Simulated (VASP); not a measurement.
# LaSi7O15 (a cell with a defect) in VASP: single point with PBE

Aim: the single point of LaSi7O15 (a cell with a defect) with PBE.

All numbers are computed with VASP 6.6.1; they aren't measurements. Logs are shortened: lines on timing, memory, paths and dates and some standing lists are left out, and cuts for length are marked.

**1. The cell of the first run**

The cell holds a defect, 23 atoms: a = 8.726 Å, b = 8.726 Å, c = 7.186 Å, α = 65.69°, β = 65.69°, γ = 48.63°.

**2. Single point, PBE, collinear spin**

Input file INCAR:

```
SYSTEM = LaSi7O15
PREC = Accurate
ENCUT = 1000
EDIFF = 1E-6
ISMEAR = -1
SIGMA = 0.01
LREAL = Auto
LASPH = .True.
NELM = 200
ALGO = Normal
ISIF = 2
LWAVE = .False.
LCHARG = .False.
ISPIN = 2
MAGMOM = 0 0 0.07 0 0 0 0 0.03 0 0 0.06 0 0.06 0 0 0 0.01 0 0 0 0 0.07 0
LORBIT = 11
NUPDOWN = 1.0
LMAXMIX = 6
GGA = PE
NBANDS = 86
GGA_COMPAT = .False.
```

Input file KPOINTS:

```
Automatic mesh
0
Gamma
  1 1 1
  0 0 0
```

Input file POSCAR:

```
LaSi7O15
1.0
    0.0000000000      5.0813926900      7.0944098900
    5.0813926900      0.0000000000      7.0944098900
    5.0813926900      5.0813926900      0.0000000000
Si La O
7 1 15
Direct
    0.2523213349      0.2438008691      0.4497468477
    0.7395915397      0.7487082394      0.9435470742
    0.0181141004      0.6951143370      0.1710755046
    0.5838166840      0.1574101402      0.6024196472
    0.4087697437      0.8508567914      0.3395157220
    0.9621110252      0.2989660212      0.8932382437
   -0.0006751784      0.0050469621      0.3137640977
    0.4595944372      0.5330452047      0.8142975470
    0.1447784245      0.1985279320      0.6916814799
    0.5317547146      0.7772641178      0.1132651602
    0.9514786515      0.8715052242      0.2700664548
    0.4563438288      0.2229472977      0.4348805976
    0.8467177394      0.7881602885      1.0452260945
    0.2027305030      0.8467756947      0.4228674680
    0.7569852082      0.3275590406      0.9083678313
    0.0637380270      0.1308047335      0.0978632139
    0.5485301730      0.6956165222      0.5128029576
    0.3213463243      0.0911334717      0.3131750513
    0.9097960134      0.5192853046      0.8868987476
    0.4423634818      0.3201035948      0.7525100851
    0.7894786468      0.1568728952      0.4653923827
    0.0779322253      0.4809061183      0.3402922435
    0.6717034239      0.9171527954      0.7296650351
```

Potentials or basis: VASP PAW PBE potentials, release 64 (Si, La, O_h).

Started as:

```
> cat potpaw_PBE.64/Si/POTCAR potpaw_PBE.64/La/POTCAR potpaw_PBE.64/O_h/POTCAR > POTCAR
> mpirun -np 1 vasp_gam > vasp.out
```

OUTCAR:

```text
SYSTEM = LaSi7O15
   PREC = Accurate
   ENCUT = 1000
   EDIFF = 1E-6
   ISMEAR = -1
   LREAL = Auto
   LASPH = .True.
   NELM = 200
   ISIF = 2
   ISPIN = 2
   LORBIT = 11
   NUPDOWN = 1.0
   GGA = PE

 ion  position               nearest neighbor table
   1  0.252  0.244  0.450-  18 1.62   9 1.62  12 1.63  22 1.64   4 3.03   5 3.07   6 3.13
   2  0.740  0.749  0.944-  23 1.62  19 1.62  10 1.63  13 1.65   5 3.02   4 3.12   6 3.13
   3  0.018  0.695  0.171-  11 1.61  22 1.61  13 1.62   8 3.33
   4  0.584  0.157  0.602-  20 1.60  23 1.64  12 1.65  21 1.65   7 2.99   1 3.03   2 3.12
   5  0.409  0.851  0.340-  17 1.60  18 1.64  10 1.65  14 1.67   7 2.93   2 3.02   1 3.07   8 3.37

   6  0.962  0.299  0.893-  15 1.60  16 1.64  19 1.64   9 1.64   7 3.02   1 3.13   2 3.13
   7  0.999  0.005  0.314-  16 1.62  21 1.62  11 1.64  14 1.64   5 2.93   4 2.99   6 3.02
   8  0.460  0.533  0.814-  15 2.17  20 2.19  17 2.20   3 3.33   5 3.37
   9  0.145  0.199  0.692-   1 1.62   6 1.64
  10  0.532  0.777  0.113-   2 1.63   5 1.65
  11  0.951  0.872  0.270-   3 1.61   7 1.64
  12  0.456  0.223  0.435-   1 1.63   4 1.65
  13  0.847  0.788  0.045-   3 1.62   2 1.65
  14  0.203  0.847  0.423-   7 1.64   5 1.67
  15  0.757  0.328  0.908-   6 1.60   8 2.17
  16  0.064  0.131  0.098-   7 1.62   6 1.64
  17  0.549  0.696  0.513-   5 1.60   8 2.20
  18  0.321  0.091  0.313-   1 1.62   5 1.64
  19  0.910  0.519  0.887-   2 1.62   6 1.64
  20  0.442  0.320  0.753-   4 1.60   8 2.19
  21  0.789  0.157  0.465-   7 1.62   4 1.65
  22  0.078  0.481  0.340-   3 1.61   1 1.64
  23  0.672  0.917  0.730-   2 1.62   4 1.64

  LATTYP: Found a body centered tetragonal cell.
 ALAT       =     7.1861744579
 C/A-ratio  =     1.9744608015

  Lattice vectors:

 A1 = (  -5.0813926900,   0.0000000000,   7.0944098900)
 A2 = (   5.0813926900,   0.0000000000,   7.0944098900)
 A3 = (   0.0000000000,   5.0813926900,  -7.0944098900)

Analysis of symmetry for initial positions (statically):
=====================================================================
 Subroutine PRICEL returns:
 Original cell was already a primitive cell.

 Routine SETGRP: Setting up the symmetry group for a
 body centered tetragonal supercell.

 Subroutine GETGRP returns: Found  1 space group operations
 (whereof  1 operations were pure point group operations)
 out of a pool of 16 trial point group operations.

The static configuration has the point symmetry C_1 .

Analysis of symmetry for dynamics (positions and initial velocities):
=====================================================================
 Subroutine PRICEL returns:
 Original cell was already a primitive cell.

 Routine SETGRP: Setting up the symmetry group for a
 body centered tetragonal supercell.

 Subroutine GETGRP returns: Found  1 space group operations
 (whereof  1 operations were pure point group operations)
 out of a pool of 16 trial point group operations.

The dynamic configuration has the point symmetry C_1 .

Analysis of structural, dynamic, and magnetic symmetry:
=====================================================================
 Subroutine PRICEL returns:
 Original cell was already a primitive cell.

 Routine SETGRP: Setting up the symmetry group for a
 body centered tetragonal supercell.

 Subroutine GETGRP returns: Found  1 space group operations
 (whereof  1 operations were pure point group operations)
 out of a pool of 16 trial point group operations.

The overall configuration has the point symmetry C_1 .

 Subroutine INISYM returns: Found  1 space group operations
 (whereof  1 operations are pure point group operations),
 and found     1 'primitive' translations

----------------------------------------------------------------------------------------

                                     Primitive cell

[... 90 lines left out ...]
   k-points           NKPTS =      1   k-points in BZ     NKDIM =      1   number of bands    NBANDS=     86
   number of dos      NEDOS =    301   number of ions     NIONS =     23
   total plane-waves  NPLWV = 648000
   dimension x,y,z NGX =    90 NGY =   90 NGZ =   80
   dimension x,y,z NGXF=   180 NGYF=  180 NGZF=  160
   ions per type =               7   1  15
   NGX,Y,Z   is equivalent  to a cutoff of  17.15, 17.15, 18.51 a.u.
   NGXF,Y,Z  is equivalent  to a cutoff of  34.29, 34.29, 37.01 a.u.
 SYSTEM =  LaSi7O15
   PREC   = accura    normal or accurate (medium, high low for compatibility)
   ISTART =      0    job   : 0-new  1-cont  2-samecut
   ICHARG =      2    charge: 1-file 2-atom 10-const
   ISPIN  =      2    spin polarized calculation?
   LNONCOLLINEAR =      F non collinear calculations
   LSORBIT =      F    spin-orbit coupling
   LASPH  =      T    aspherical Exc in radial PAW
   ENCUT  = 1000.0 eV  73.50 Ry    8.57 a.u.  22.50 22.50 18.53*2*pi/ulx,y,z
   NELM   =    200;   NELMIN=  2; NELMDL= -5     # of ELM steps
   EDIFF  = 0.1E-05   stopping-criterion for ELM
   LREAL  =      T    real-space projection
   EDIFFG = 0.1E-04   stopping-criterion for IOM
   NSW    =      0    number of steps for IOM
   IBRION =     -1    ionic relax: 0-MD 1-quasi-New 2-CG
   NFREE  =      0    steps in history (QN), initial steepest desc. (CG)
   ISIF   =      2    stress and relaxation
   ISYM   =      2    0-nonsym 1-usesym 2-fastsym
   POTIM  = 0.5000    time-step for ionic-motion
   TEBEG  =    0.0;   TEEND  =   0.0 temperature during run
   PSTRESS=    0.0 pullay stress
   NELECT =     129.0000    total number of electrons
   NUPDOWN=       1.0000    fix difference up-down
   EMIN   =  10.00;   EMAX   =-10.00  energy-range for DOS
   EFERMI =   0.00;   METHOD = LEGACY
   ISMEAR =    -1;   SIGMA  =   0.01  broadening in eV -4-tet -1-fermi 0-gaus
   EFERMI_NEDOS =   21; number of points for ismear=-14 and -15
   IALGO  =     38    algorithm
   IMIX   =      4    mixing-type and parameters
     AMIX     =   0.40;   BMIX     =  1.00
     AMIX_MAG =   1.60;   BMIX_MAG =  1.00
  volume/ion in A,a.u.               =      15.93       107.49
  Fermi-wavevector in a.u.,A,eV,Ry     =   1.156026  2.184572 18.182762  1.336395
  Thomas-Fermi vector in A             =   2.292649
   LORBIT       =     11    0 simple, 1 ext, 2 COOP (PROOUT), +10 PAW based schemes
   GGA     = PE    functional components
   LHFCALC =     F    Hartree Fock is set to
   AEXX    =    0.0000 exact exchange contribution
   IVDW    =     0    specifies the selected vdW correction
   LEPSILON=     F    determine dielectric tensor
   LRPA    =     F    only Hartree local field effects (RPA)
 spin polarized calculation
  energy-cutoff  :     1000.00
  volume of cell :      366.36
 maximum number of plane-waves:     13179
 NGX is ok and might be reduce to    90
   NGX = 45   NGY = 45   NGZ = 37

 number of electron     128.9999998 magnetization       1.0000648

 Free energy of the ion-electron system (eV)
  ---------------------------------------------------
  ext. energy  EPLUGINS =         0.00000000
  ---------------------------------------------------
  free energy    TOTEN  =      -179.76273678 eV

  energy without entropy =     -179.76273678  energy(sigma->0) =     -179.76273678

 E-fermi :   1.1293     XC(G=0):  -8.2882

 val. band max:        2.0274134081   @ k =   0.0000   0.0000   0.0000
 cond. band min:       3.6219170100   @ k =   0.0000   0.0000   0.0000
 fundamental gap:      1.5945036019
 Fermi energy:         2.2669457105

 spin component 1

 k-point     1 :       0.0000    0.0000    0.0000
  band No.  band energies     occupation
      1     -28.6609      1.00000
      2     -18.7070      1.00000
      3     -18.0114      1.00000
      4     -17.9968      1.00000
      5     -17.8866      1.00000
      6     -17.6718      1.00000
[... 68 lines left out ...]
     75       7.1882      0.00000
     76       8.1944      0.00000
 Fermi energy:         1.1293118535

 spin component 2

 k-point     1 :       0.0000    0.0000    0.0000
  band No.  band energies     occupation
      1     -28.6296      1.00000
      2     -18.6622      1.00000
      3     -17.9676      1.00000
      4     -17.9480      1.00000
      5     -17.8187      1.00000
      6     -17.6665      1.00000
[... 68 lines left out ...]
     75       7.3456      0.00000
     76       8.2611      0.00000
 [bands above 76 left out]

------------------------ aborting loop because EDIFF is reached ----------------------------------------

  FORCE on cell =-STRESS in cart. coord.  units (eV):
  Direction    XX          YY          ZZ          XY          YZ          ZX
  --------------------------------------------------------------------------------------
  -------------------------------------------------------------------------------------
  Total        1.1984924      3.9384729      4.7068889     -0.1726554      0.0430006     -0.1310167
  in kB        5.2412403     17.2237078     20.5841405     -0.7550556      0.1880500     -0.5729616
  external PRESSURE =      14.3496962 kB  Pullay stress =       0.0000000 kB

 VOLUME and BASIS-vectors are now :
 -----------------------------------------------------------------------------
  energy-cutoff  :     1000.00
  volume of cell :      366.36
      direct lattice vectors                 reciprocal lattice vectors
     0.000000000  5.081392690  7.094409890    -0.098398221  0.098398221  0.070478025
     5.081392690  0.000000000  7.094409890     0.098398221 -0.098398221  0.070478025
     5.081392690  5.081392690  0.000000000     0.098398221  0.098398221 -0.070478025

 POSITION                                       TOTAL-FORCE (eV/Angst)
 -----------------------------------------------------------------------------------
      3.52419      3.56748      3.51969        -0.000237     -0.020282      0.010006
      8.59901      8.55269     10.55861         0.012696      0.009074      0.024075
      4.40145      0.96135      5.05993         0.004361     -0.018557      0.009831
      3.86099      6.02773      5.25857         0.004844      0.001176     -0.009337
      6.04875      3.80233      8.93631        -0.000519      0.001996      0.001867
      6.05806      9.42776      8.94660        -0.000063     -0.009190      0.012777
[... 15 lines left out ...]
      4.17283      2.12516      3.96463        -0.009345      0.014344     -0.006027
      8.36813      7.12090     11.27200        -0.000789     -0.002792      0.001823
 -----------------------------------------------------------------------------------
    total drift:                               -0.020699     -0.005394      0.038575

  FREE ENERGIE OF THE ION-ELECTRON SYSTEM (eV)
  ---------------------------------------------------
  free  energy   TOTEN  =      -179.7627367817 eV

  energy  without entropy=     -179.7627367817  energy(sigma->0) =     -179.76273678

 total charge

# of ion       s       p       d       f       tot
--------------------------------------------------
    1        0.641   0.978   0.000   0.000   1.618
    2        0.640   0.976   0.000   0.000   1.615
    3        0.678   0.940   0.000   0.000   1.619
    4        0.649   0.984   0.000   0.000   1.633
    5        0.652   0.983   0.000   0.000   1.635
    6        0.646   0.985   0.000   0.000   1.631
[... 15 lines left out ...]
   22        1.019   2.432   0.000   0.000   3.451
   23        1.014   2.441   0.000   0.000   3.456
--------------------------------------------------
tot         21.907  48.813   0.764   0.277  71.761

 magnetization (x)

# of ion       s       p       d       f       tot
--------------------------------------------------
    1        0.000   0.000   0.000   0.000   0.001
    2        0.001   0.002   0.000   0.000   0.003
    3        0.071   0.112   0.000   0.000   0.183
    4       -0.000  -0.000   0.000   0.000  -0.000
    5        0.000   0.000   0.000   0.000   0.001
    6       -0.000  -0.000   0.000   0.000  -0.000
[... 15 lines left out ...]
   22        0.006   0.045   0.000   0.000   0.051
   23        0.000  -0.000   0.000   0.000   0.000
--------------------------------------------------
tot          0.102   0.265   0.033   0.007   0.407
```

Wall time 12 min (1 thread of Intel Xeon Platinum 8375C at 2.90GHz (Ice Lake), shared host); peak memory 1.6 GiB.

What came out:

* Free energy: -179.7627 eV
* Pressure: 1.4 GPa
* Largest force: 0.055 eV/Å
* Net moment: 1.00 μB per cell
* Site moments: Si +0.00, +0.18, -0.00 (each value once); La +0.06; O +0.00, +0.05, +0.04, -0.00 (each value once) μB
* Valence electrons inside the program's atomic spheres: Si 1.62, 1.61, 1.63, 1.64 (each value once); La 8.72; O 3.45, 3.44, 3.46, 3.42, 3.41 (each value once)

Forces on the atoms (eV/Å):
```
Si   0.000 -0.020  0.010
Si   0.013  0.009  0.024
Si   0.004 -0.019  0.010
Si   0.005  0.001 -0.009
Si  -0.001  0.002  0.002
Si   0.000 -0.009  0.013
Si  -0.003  0.000 -0.023
La  -0.049 -0.007  0.024
O    0.010  0.008 -0.009
O    0.009  0.000 -0.013
O    0.007  0.015  0.010
O   -0.003  0.003 -0.002
O   -0.012 -0.007 -0.012
O   -0.003 -0.001 -0.005
O    0.004 -0.023 -0.019
O   -0.002  0.000  0.006
O    0.011  0.031 -0.025
O    0.000 -0.006  0.002
O   -0.010  0.007 -0.004
O    0.028  0.002  0.017
O    0.002  0.000  0.008
O   -0.009  0.014 -0.006
O   -0.001 -0.003  0.002
```

Caveat: the k points lie up to 0.98 Å⁻¹ apart, too coarse for converged energies, forces and pressures; spin-orbit coupling is left out, which moves the levels of the heavy elements; the total moment is fixed, so each spin has its own Fermi level and the state may be an excited one.
